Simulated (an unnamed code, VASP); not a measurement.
## One calculation of Al5InAs6, two programs

File INCAR:

```
SYSTEM = Al5InAs6
PREC = Accurate
ENCUT = 500
EDIFF = 1E-7
ISMEAR = 0
SIGMA = 0.1
LREAL = .False.
LASPH = .True.
NELM = 120
ALGO = Normal
ISIF = 3
LWAVE = .False.
LCHARG = .False.
GGA = PE
IBRION = 2
NSW = 80
EDIFFG = -0.015
GGA_COMPAT = .False.
NELMIN = 4
```

File KPOINTS:

```
Automatic mesh
0
Gamma
  6 6 6
  0 0 0
```

The input POSCAR:

```
Al5InAs6
1.0
    0.0000000000      0.0000000000      6.7327785151
    0.0000000000      7.0939474191      0.0000000000
   -6.1435386781     -3.5469737096      0.0000000000
Al In As
5 1 6
Direct
    0.5005120534      0.3333333333      0.3333333333
    0.5005120534      1.0000000000      0.6666666667
    0.0005120534      0.6666666667      0.6666666667
    0.0005120534      0.3333333333      0.0000000000
    0.0005120534      1.0000000000      0.3333333333
    0.5005120534      0.6666666667      1.0000000000
    0.8749879466      0.3333333333      0.3333333333
    0.8749879466      1.0000000000      0.6666666667
    0.8749879466      0.6666666667      1.0000000000
    0.3749879466      0.6666666667      0.6666666667
    0.3749879466      0.3333333333      0.0000000000
    0.3749879466      1.0000000000      0.3333333333
```

Input for the unnamed code:

```yaml
crystal:
  lattice:
    - [0.0, 0.0, 6.7327785151]
    - [0.0, 7.0939474191, 0.0]
    - [-6.1435386781, -3.5469737096, 0.0]
  atoms:
    - { symbol: Al, position: [0.5005120534, 0.3333333333, 0.3333333333] }
    - { symbol: Al, position: [0.5005120534, 1.0, 0.6666666667] }
    - { symbol: In, position: [0.5005120534, 0.6666666667, 1.0] }
    - { symbol: Al, position: [0.0005120534, 0.6666666667, 0.6666666667] }
    - { symbol: Al, position: [0.0005120534, 0.3333333333, 0.0] }
    - { symbol: Al, position: [0.0005120534, 1.0, 0.3333333333] }
    - { symbol: As, position: [0.8749879466, 0.3333333333, 0.3333333333] }
    - { symbol: As, position: [0.8749879466, 1.0, 0.6666666667] }
    - { symbol: As, position: [0.8749879466, 0.6666666667, 1.0] }
    - { symbol: As, position: [0.3749879466, 0.6666666667, 0.6666666667] }
    - { symbol: As, position: [0.3749879466, 0.3333333333, 0.0] }
    - { symbol: As, position: [0.3749879466, 1.0, 0.3333333333] }
basis:
  ecutwfc: 420
kpoints:
  mp_grid: { grid: [6, 6, 6] }
hamiltonian:
  xc: pbe
scf:
  occupations: { method: gaussian, width: 0.1 }
output:
  forces: true
  stress: true
  eigenvalues: true
relax:
  adjacent_minimum: "off"
  f_tol: 0.015
  max_steps: 60
  cell: { stress_tol: 0.15 }
```

Alike in both runs: task relaxation of cell and atoms; functional PBE; k mesh 6 × 6 × 6; occupations gaussian, width 0.1 eV; no spin polarisation.

|  | VASP | unnamed code |
| --- | --- | --- |
| version | VASP 6.6.1 | unnamed code |
| potentials or method | VASP PAW PBE potentials, release 64 (Al, In_d, As) | scalar-relativistic, plane waves, PAW |
| plane-wave cutoff (eV) | 500 | 420 |
| valence electrons in the cell | 58 | 118 |

|  | VASP | unnamed code | unnamed code less VASP |
| --- | --- | --- | --- |
| gap on the k mesh at the Fermi level, each at its own relaxed structure (eV) | 1.34 | 1.35 | +0.010 |
| relaxed volume (Å³/atom) | 24.42 | 24.36 | -0.054 |

VASP's potentials hold 58 valence electrons a cell and the unnamed code's 118, so a difference there can come from the potentials and not from the codes.

Run times:

|  | unnamed code | VASP |
| --- | --- | --- |
| wall time | 212 s | not given |
| run on | 2 threads | 1 core |
| processor | Arm Neoverse V1 | Intel Xeon Platinum 8275CL (Skylake/Cascade Lake) |
| launch command | `dft run input.yaml --threads 2 --pin off --max-ram 5120MiB --backend cpu --events-out ev --progress --plain --runs-dir out` | `mpirun -np 1 vasp_std > vasp.out` |

Each time is that of a single run on a host shared with other jobs, which can slow it. The unnamed code's time covers its whole relaxation, of 5 steps. The unnamed code was a development build.
